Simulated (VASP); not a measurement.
# Ba2C (Fm-3m) in VASP: notebook, part 2 of 2

VASP 6.6.1. The steps go on from the part before.

### Step 4. Relaxation of cell and atoms, PBE

This run uses another cell than the first one, of 24.29 Å³/atom.

INCAR

```
  PREC = Accurate
  ENCUT = 600
  EDIFF = 1E-7
  ISMEAR = -1
  SIGMA = 0.02
  LREAL = F
  LASPH = T
  NELM = 80
  ALGO = Normal
  ISIF = 3
  LWAVE = F
  LCHARG = F
  GGA = PE
  IBRION = 2
  NSW = 80
  EDIFFG = -0.005
```

KPOINTS

```
regular mesh
0
Gamma
  6 6 6
```

POSCAR

```
Ba2C
1.0
    0.0000000000      3.3151729585      3.3151729585
    3.3151729585      0.0000000000      3.3151729585
    3.3151729585      3.3151729585      0.0000000000
C Ba
1 2
Direct
    0.0000000000      0.0000000000      0.0000000000
    0.2500000000      0.2500000000      0.2500000000
    0.7500000000      0.7500000000      0.7500000000
```

The run is started by

```sh
$ cat potpaw_PBE.64/C/POTCAR potpaw_PBE.64/Ba_sv/POTCAR > POTCAR
$ mpirun -np 1 vasp_std > vasp.out
```

It took 5.8 min on 1 thread of Intel Xeon 8481C, shared host; peak memory 0.24 GiB.

It converged, with:

| Quantity | Value |
| --- | --- |
| Free energy | -10.8050 eV |
| Relaxed volume | 30.03 Å³/atom |
| Relaxed cell | a = 5.032 Å, b = 5.032 Å, c = 5.032 Å, α = 60.00°, β = 60.00°, γ = 60.00° |
| Space group after relaxing (to 0.1 Å) | Fm-3m (No. 225) |
| Energy gained by relaxing | 168.0 meV/atom |
| Ionic steps | 5 |
| Pressure after relaxing | 0.0 GPa |
| Band gap on the k mesh | zero (bands 12 and 13 overlap by 0.10 eV) |

The path:
```csv
step,energy change (eV),largest force (eV/Å),pressure (GPa),volume (Å³)
1,0.0000,0.0000,11.36,72.87
2,-0.4970,0.0000,-0.85,92.59
3,-0.5039,0.0000,0.06,89.90
4,-0.5039,0.0000,-0.07,90.27
5,-0.5039,0.0000,-0.01,90.09
```

Final structure:
```
C Ba
1.0
     0.00000    3.55807    3.55807
     3.55807    0.00000    3.55807
     3.55807    3.55807    0.00000
C Ba
1 2
Direct
  0.00000 0.00000 0.00000
  0.25000 0.25000 0.25000
  0.75000 0.75000 0.75000
```

Levels at points of the mesh, in eV from the Fermi level:
| k point | band 9 | band 10 | band 11 | band 12 | band 13 | band 14 | band 15 | band 16 |
| --- | --- | --- | --- | --- | --- | --- | --- | --- |
| (0.00, 0.00, 0.00) | -8.01 | -1.75 | -1.75 | -1.75 | 0.07 | 0.34 | 0.34 | 4.38 |
| (0.50, 0.00, 0.00) | -7.51 | -0.73 | -0.65 | -0.65 | 1.31 | 2.26 | 2.26 | 3.83 |
| (0.50, 0.50, 0.00) | -7.57 | -1.57 | -0.16 | 0.12 | 0.12 | 1.22 | 1.70 | 4.21 |

Caveat: the volume moved by over 15 % at a fixed basis, so the end points are rough; the structure was generated, so it needn't be the stable form of Ba2C; spin-orbit coupling is left out, which moves the levels of the heavy elements.

### Step 5. Single point, PBEsol

This run uses another cell than the first one, of 27.13 Å³/atom.

INCAR

```
PREC = Accurate
ENCUT = 520
EDIFF = 1E-6
ISMEAR = -1
SIGMA = 0.02
LREAL = False
LASPH = True
NELM = 100
ALGO = Normal
ISIF = 2
LWAVE = False
LCHARG = True
GGA = PS
LELF = True
LVHAR = True
NBANDS = 19
```

KPOINTS

```
Automatic mesh
0
Gamma
  6 6 6
```

POSCAR

```
Ba2C
1.0
    0.0000000000      3.4397130739      3.4397130739
    3.4397130739      0.0000000000      3.4397130739
    3.4397130739      3.4397130739      0.0000000000
C Ba
1 2
Direct
    0.0000000000      0.0000000000      0.0000000000
    0.2500000000      0.2500000000      0.2500000000
    0.7500000000      0.7500000000      0.7500000000
```

The run is started by

```sh
$ cat potpaw_PBE.64/C/POTCAR potpaw_PBE.64/Ba_sv/POTCAR > POTCAR
$ mpirun -np 1 vasp_std > vasp.out
```

Wall time 29 s (1 thread of AMD EPYC 7R13 (Zen 3), shared host); peak memory 0.18 GiB.

Results (log left out):

```yaml
Free_energy: -11.8763 eV
Pressure: 1.7 GPa
Band_gap_on_the_k_mesh: zero (bands 12 and 13 overlap by 0.11 eV)
```

Levels at points of the mesh, in eV from the Fermi level:
| k point | band 8 | band 9 | band 10 | band 11 | band 12 | band 13 | band 14 | band 15 | band 16 | band 17 |
| --- | --- | --- | --- | --- | --- | --- | --- | --- | --- | --- |
| (0.00, 0.00, 0.00) | -12.33 | -8.10 | -2.08 | -2.08 | -2.08 | 0.16 | 0.16 | 0.28 | 4.77 | 4.77 |
| (0.50, 0.00, 0.00) | -13.15 | -7.41 | -0.76 | -0.76 | -0.59 | 1.29 | 2.37 | 2.37 | 4.16 | 4.16 |
| (0.50, 0.50, 0.00) | -11.86 | -7.58 | -1.65 | -0.17 | 0.13 | 0.13 | 1.14 | 1.81 | 4.57 | 4.62 |

Caveat: the structure was generated, so it needn't be the stable form of Ba2C; the PAW data sets were made with another functional, which shifts forces and pressure a little; spin-orbit coupling is left out, which moves the levels of the heavy elements.

### Step 6. Relaxation of cell and atoms, r2SCAN

This run uses another cell than the first one, of 28.99 Å³/atom.

POSCAR

```
Ba2C
1.0
    0.0000000000      3.5166858892      3.5166858892
    3.5166858892      0.0000000000      3.5166858892
    3.5166858892      3.5166858892      0.0000000000
C Ba
1 2
Direct
    0.0000000000      0.0000000000      0.0000000000
    0.2500000000      0.2500000000      0.2500000000
    0.7500000000      0.7500000000      0.7500000000
```

INCAR.step1

```
  PREC = Accurate
  ENCUT = 600
  ISMEAR = -1
  SIGMA = 0.02
  LREAL = F
  LASPH = T
  NELM = 80
  GGA = PE
  ALGO = Normal
  EDIFF = 1E-4
  LWAVE = T
  LCHARG = F
```

INCAR.step2

```
  PREC = Accurate
  ENCUT = 600
  EDIFF = 1E-6
  ISMEAR = -1
  SIGMA = 0.02
  LREAL = F
  LASPH = T
  NELM = 80
  ALGO = Normal
  ISIF = 3
  LWAVE = F
  LCHARG = F
  METAGGA = R2SCAN
  LMIXTAU = T
  IBRION = 2
  NSW = 80
  EDIFFG = -0.005
  ISTART = 1
```

KPOINTS is that of step 5.

Potentials or basis: VASP PAW PBE potentials, release 64 (C, Ba_sv).

The run is started by

```sh
$ cat potpaw_PBE.64/C/POTCAR potpaw_PBE.64/Ba_sv/POTCAR > POTCAR
$ cp INCAR.step1 INCAR
$ mpirun -np 1 vasp_std > vasp.out
$ cp INCAR.step2 INCAR
$ mpirun -np 1 vasp_std > vasp.out
```

OUTCAR:

```text
PREC = Accurate
   ENCUT = 600
   EDIFF = 1E-6
   ISMEAR = -1
   LREAL = F
   LASPH = T
   NELM = 80
   ISIF = 3
   METAGGA = R2SCAN
   IBRION = 2
   NSW = 80
   EDIFFG = -0.005
   ISTART = 1

 ion  position               nearest neighbor table
   1  0.000  0.000  0.000-   3 3.05   3 3.05   3 3.05   2 3.05   3 3.05   2 3.05   2 3.05   2 3.05

   2  0.250  0.250  0.250-   1 3.05   1 3.05   1 3.05   1 3.05   3 3.52   3 3.52   3 3.52   3 3.52
                             3 3.52   3 3.52
   3  0.750  0.750  0.750-   1 3.05   1 3.05   1 3.05   1 3.05   2 3.52   2 3.52   2 3.52   2 3.52
                             2 3.52   2 3.52

  LATTYP: Found a face centered cubic cell.
 ALAT       =     7.0333717784

  Lattice vectors:

 A1 = (   0.0000000000,   3.5166858892,   3.5166858892)
 A2 = (   3.5166858892,   0.0000000000,   3.5166858892)
 A3 = (   3.5166858892,   3.5166858892,   0.0000000000)

Analysis of symmetry for initial positions (statically):
=====================================================================
 Subroutine PRICEL returns:
 Original cell was already a primitive cell.

 Routine SETGRP: Setting up the symmetry group for a
 face centered cubic supercell.

 Subroutine GETGRP returns: Found 48 space group operations
 (whereof 48 operations were pure point group operations)
 out of a pool of 48 trial point group operations.

The static configuration has the point symmetry O_h .

Analysis of symmetry for dynamics (positions and initial velocities):
=====================================================================
 Subroutine PRICEL returns:
 Original cell was already a primitive cell.

 Routine SETGRP: Setting up the symmetry group for a
 face centered cubic supercell.

 Subroutine GETGRP returns: Found 48 space group operations
 (whereof 48 operations were pure point group operations)
 out of a pool of 48 trial point group operations.

The dynamic configuration has the point symmetry O_h .

 Subroutine INISYM returns: Found 48 space group operations
 (whereof 48 operations are pure point group operations),
 and found     1 'primitive' translations

----------------------------------------------------------------------------------------

                                     Primitive cell

  volume of cell :      86.9823

  direct lattice vectors                    reciprocal lattice vectors
     0.000000000  3.516685889  3.516685889    -0.142179318  0.142179318  0.142179318
     3.516685889  0.000000000  3.516685889     0.142179318 -0.142179318  0.142179318
     3.516685889  3.516685889  0.000000000     0.142179318  0.142179318 -0.142179318

  length of vectors
     4.973344879  4.973344879  4.973344879     0.246261802  0.246261802  0.246261802

  position of ions in fractional coordinates (direct lattice)
     0.000000000  0.000000000  0.000000000
[... 101 lines left out ...]
   LRPA    =     F    only Hartree local field effects (RPA)
 conjugate gradient relaxation of ions
 non-spin polarized calculation
  energy-cutoff  :      600.00
  volume of cell :       86.98
 maximum number of plane-waves:      2914
   NGX = 19   NGY = 19   NGZ = 19

--------------------------------------- Ionic step        1  -------------------------------------------

 number of electron      24.0000000 magnetization

 Free energy of the ion-electron system (eV)
  ---------------------------------------------------
  ext. energy  EPLUGINS =         0.00000000
  ---------------------------------------------------
  free energy    TOTEN  =       -60.90717285 eV

  energy without entropy =      -60.90575967  energy(sigma->0) =      -60.90646626

------------------------ aborting loop because EDIFF is reached ----------------------------------------

  FORCE on cell =-STRESS in cart. coord.  units (eV):
  Direction    XX          YY          ZZ          XY          YZ          ZX
  --------------------------------------------------------------------------------------
  -------------------------------------------------------------------------------------
  Total        0.5214571      0.5214571      0.5214571      0.0000000      0.0000000     -0.0000000
  in kB        9.6050230      9.6050230      9.6050230      0.0000000      0.0000000     -0.0000000
  external PRESSURE =       9.6050230 kB  Pullay stress =       0.0000000 kB

 VOLUME and BASIS-vectors are now :
 -----------------------------------------------------------------------------
  energy-cutoff  :      600.00
  volume of cell :       86.98
      direct lattice vectors                 reciprocal lattice vectors
     0.000000000  3.516685889  3.516685889    -0.142179318  0.142179318  0.142179318
     3.516685889  0.000000000  3.516685889     0.142179318 -0.142179318  0.142179318
     3.516685889  3.516685889  0.000000000     0.142179318  0.142179318 -0.142179318

 POSITION                                       TOTAL-FORCE (eV/Angst)
 -----------------------------------------------------------------------------------
      0.00000      0.00000      0.00000         0.000000      0.000000      0.000000
      1.75834      1.75834      1.75834         0.000000      0.000000     -0.000000
      5.27503      5.27503      5.27503        -0.000000     -0.000000      0.000000
 -----------------------------------------------------------------------------------
    total drift:                                0.000000     -0.000000      0.000000

  FREE ENERGIE OF THE ION-ELECTRON SYSTEM (eV)
  ---------------------------------------------------
  free  energy   TOTEN  =       -60.9071728529 eV

  energy  without entropy=      -60.9057596657  energy(sigma->0) =      -60.90646626

--------------------------------------- Ionic step        2  -------------------------------------------

 number of electron      24.0000001 magnetization

 Free energy of the ion-electron system (eV)
  ---------------------------------------------------
  ext. energy  EPLUGINS =         0.00000000
  ---------------------------------------------------
  free energy    TOTEN  =       -60.91357925 eV

  energy without entropy =      -60.91214973  energy(sigma->0) =      -60.91286449

 E-fermi :   3.2989     XC(G=0):  -9.5741

 val. band max:        3.1415513658   @ k =   0.5000   0.5000   0.0000
 cond. band min:       3.3175081766   @ k =   0.5000   0.5000   0.0000
 fundamental gap:      0.1759568108
 Fermi energy:         3.2988636789

 k-point     1 :       0.0000    0.0000    0.0000
  band No.  band energies     occupation
      1     -26.0956      2.00000
      2     -25.5058      2.00000
      3     -11.1953      2.00000
      4     -11.1953      2.00000
      5     -11.1953      2.00000
      6     -10.0647      2.00000
[... 281 lines left out ...]
      3     -11.8256      2.00000
      4     -11.5825      2.00000
      5     -11.1272      2.00000
      6     -10.3263      2.00000
[... 8 lines left out ...]
     15       5.4026      0.00000
     16       6.7915      0.00000

------------------------ aborting loop because EDIFF is reached ----------------------------------------

  FORCE on cell =-STRESS in cart. coord.  units (eV):
  Direction    XX          YY          ZZ          XY          YZ          ZX
  --------------------------------------------------------------------------------------
  -------------------------------------------------------------------------------------
  Total        0.0014295      0.0014295      0.0014295      0.0000000      0.0000000     -0.0000000
  in kB        0.0256789      0.0256789      0.0256789      0.0000000      0.0000000     -0.0000000
  external PRESSURE =       0.0256789 kB  Pullay stress =       0.0000000 kB

 VOLUME and BASIS-vectors are now :
 -----------------------------------------------------------------------------
  energy-cutoff  :      600.00
  volume of cell :       89.19
      direct lattice vectors                 reciprocal lattice vectors
     0.000000000  3.546175027  3.546175027    -0.140996989  0.140996989  0.140996989
     3.546175027  0.000000000  3.546175027     0.140996989 -0.140996989  0.140996989
     3.546175027  3.546175027 -0.000000000     0.140996989  0.140996989 -0.140996989

 POSITION                                       TOTAL-FORCE (eV/Angst)
 -----------------------------------------------------------------------------------
      0.00000      0.00000      0.00000         0.000000      0.000000     -0.000000
      1.77309      1.77309      1.77309         0.000000      0.000000      0.000000
      5.31926      5.31926      5.31926        -0.000000     -0.000000     -0.000000
 -----------------------------------------------------------------------------------
    total drift:                                0.000000     -0.000000      0.000000

  FREE ENERGIE OF THE ION-ELECTRON SYSTEM (eV)
  ---------------------------------------------------
  free  energy   TOTEN  =       -60.9135792541 eV

  energy  without entropy=      -60.9121497288  energy(sigma->0) =      -60.91286449

 reached required accuracy - stopping structural energy minimisation
```

It took 4.9 min on 1 thread of AMD EPYC (Zen 3), shared host; peak memory 0.24 GiB.

What came out:

* Free energy: -60.9136 eV
* Relaxed volume: 29.73 Å³/atom
* Relaxed cell: a = 5.015 Å, b = 5.015 Å, c = 5.015 Å, α = 60.00°, β = 60.00°, γ = 60.00°
* Space group after relaxing (to 0.1 Å): Fm-3m (No. 225)
* Energy gained by relaxing: 2.1 meV/atom
* Ionic steps: 2
* Pressure after relaxing: 0.0 GPa
* Band gap on the k mesh: zero (filled and empty bands touch)

The path:
```csv
step,energy change (eV),largest force (eV/Å),pressure (GPa),volume (Å³)
1,0.0000,0.0000,0.96,86.98
2,-0.0064,0.0000,0.00,89.19
```

Final structure:
```cif
data_structure
_symmetry_space_group_name_H-M 'P 1'
_symmetry_Int_Tables_number 1
_cell_length_a 5.0150
_cell_length_b 5.0150
_cell_length_c 5.0150
_cell_angle_alpha 60.000
_cell_angle_beta 60.000
_cell_angle_gamma 60.000
_cell_volume 89.19
loop_
_atom_site_label
_atom_site_type_symbol
_atom_site_fract_x
_atom_site_fract_y
_atom_site_fract_z
_atom_site_occupancy
C1 C 0.00000 0.00000 0.00000 1
Ba1 Ba 0.25000 0.25000 0.25000 1
Ba2 Ba 0.75000 0.75000 0.75000 1
```

Caveat: the structure was generated, so it needn't be the stable form of Ba2C; the PAW data sets were made with another functional, which shifts forces and pressure a little; spin-orbit coupling is left out, which moves the levels of the heavy elements.

### Step 7. The runs side by side

```tsv
task	level	cell	cutoff (eV)	gap on the mesh (eV)	pressure (GPa)	relaxed volume (Å³/atom)
single point	r2SCAN	a = 4.959 Å, angles 60.0°, 3 atoms	520	none	1.3	-
single point	PBE	a = 4.973 Å, angles 60.0°, 3 atoms	520	none	1.3	-
relaxation of cell and atoms	PBE	relaxed from a = 4.688 Å, angles 60.0°, 3 atoms	600	none	0.0	30.03
single point	PBEsol	a = 4.864 Å, angles 60.0°, 3 atoms	520	none	1.7	-
relaxation of cell and atoms	r2SCAN	relaxed from a = 4.973 Å, angles 60.0°, 3 atoms	600	none	0.0	29.73
```

Alike in all rows: potentials or basis VASP PAW PBE potentials, release 64 (C, Ba_sv); no spin polarisation; k mesh 6 × 6 × 6; smearing fermi-dirac 0.02 eV.

Caveats: the structure was generated, so it needn't be the stable form of Ba2C; spin-orbit coupling is left out, which moves the levels of the heavy elements; the PAW data sets were made with another functional, which shifts forces and pressure a little (at least some runs); the volume moved by over 15 % at a fixed basis, so the end points are rough (at least some runs).

Total energies depend on the potentials used, so only differences within one code and one set of settings carry meaning.

The gap in the log of VASP goes by the Fermi energy; the results here count the filled bands.